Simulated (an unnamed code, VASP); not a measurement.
# One calculation of Sn3PbO4, two programs

```xyz
8
Lattice="3.8420 0.0000 0.0000 0.0000 7.6472 0.0000 0.0000 0.0000 4.8584" Properties=species:S:1:pos:R:3 pbc="T T T"
Pb    1.9210    0.0000    3.5817
Sn    0.0000    1.9190    1.1210
Sn    1.9210    3.8236    3.7407
Sn    0.0000    5.7281    1.1210
O     1.9210    1.9837    0.0447
O     0.0000    0.0000    0.0491
O     1.9210    5.6635    0.0447
O     0.0000    3.8236    0.0140
```

Alike in both runs: task single point; functional r2SCAN; k mesh 6 × 4 × 6; no spin polarisation.

|  | VASP | unnamed code |
| --- | --- | --- |
| version | VASP 6.6.1 | unnamed code |
| potentials or method | VASP PAW PBE potentials, release 64 (Pb_d, Sn_d, O) | plane waves, PAW |
| plane-wave cutoff (eV) | 520 | 500 |
| occupations | gaussian, width 0.01 eV | fixed |
| valence electrons in the cell | 80 | 80 |

```csv
,VASP,unnamed code,unnamed code less VASP
gap on the k mesh at the Fermi level (eV),0.42,0.42,-0.004
pressure (GPa),1.7,1.2,-0.56
rms of the force components (eV/Å),0.048,0.007,-0.0412
```

VASP's potentials were made for PBE, not for r2SCAN.

Neither program's run includes spin-orbit coupling.

How long it took:

- unnamed code: 31 s of wall time on 2 threads of an AMD EPYC 7R13 (Zen 3), started by `dft run input.yaml --threads 2 --pin off --max-ram 29491MiB --backend cpu --events-out ev --progress --plain --runs-dir out`.

Each run was timed once on a host shared with other jobs, which can slow it. A time includes anything else that the run computed. The unnamed code was a development build.
